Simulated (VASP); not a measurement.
Write the native input for VASP 6.6.1 that does the following.

- Task: single point
- Functional: LDA
- Potentials or basis: VASP PAW LDA potentials, release 64 (Hg, Te)
- Cutoff: 500 eV
- k mesh: 12 × 12 × 12
- Occupations: gaussian, width 0.1 eV
- Spin: no spin polarisation
- Dipole correction: no
- Further INCAR settings: ALGO = Normal; EDIFF = 1e-06; NBANDS = 16

The structure of HgTe lies in POSCAR:

```
HgTe
1.0
    0.0000000000      3.3110902177      3.3110902177
    3.3110902177      0.0000000000      3.3110902177
    3.3110902177      3.3110902177      0.0000000000
Hg Te
1 1
Direct
    0.0000000000      0.0000000000      0.0000000000
    0.2500000000      0.2500000000      0.2500000000
```

These files were run (other wordings do the same):

INCAR

```
SYSTEM = HgTe
PREC     = Accurate       ! precision mode
ENCUT    = 500            ! plane-wave cutoff, eV
EDIFF    = 1E-6           ! SCF threshold, eV
ISMEAR   = 0              ! smearing method
SIGMA    = 0.1            ! smearing width, eV
LREAL    = .False.        ! projectors in reciprocal space
LASPH    = .True.         ! aspherical terms in the spheres
NELM     = 120            ! most SCF steps
ALGO     = Normal         ! electronic algorithm
ISIF     = 2              ! what is computed and relaxed
LWAVE    = .False.        ! write WAVECAR
LCHARG   = .False.        ! write CHGCAR
NBANDS   = 16             ! bands
GGA_COMPAT= .False.
```

KPOINTS

```
Automatic mesh
0
Gamma
  12 12 12
  0 0 0
```

Potentials or basis: VASP PAW LDA potentials, release 64 (Hg, Te).

The run is started by

```console
$ cat potpaw_LDA.64/Hg/POTCAR potpaw_LDA.64/Te/POTCAR > POTCAR
$ mpirun -np 1 vasp_std > vasp.out
```

It gave:

```json
{
 "Pressure": "-3.1 GPa",
 "Band gap on the k mesh": "zero (filled and empty bands touch)"
}
```

Caveat: the cell stands under tension; semilocal functionals underestimate gaps, and a narrow one can read as zero; spin-orbit coupling is left out, which moves the levels of the heavy elements.

Run time: 120 s on 1 thread of Intel Xeon 8481C, on a shared host, peak memory 0.23 GiB.
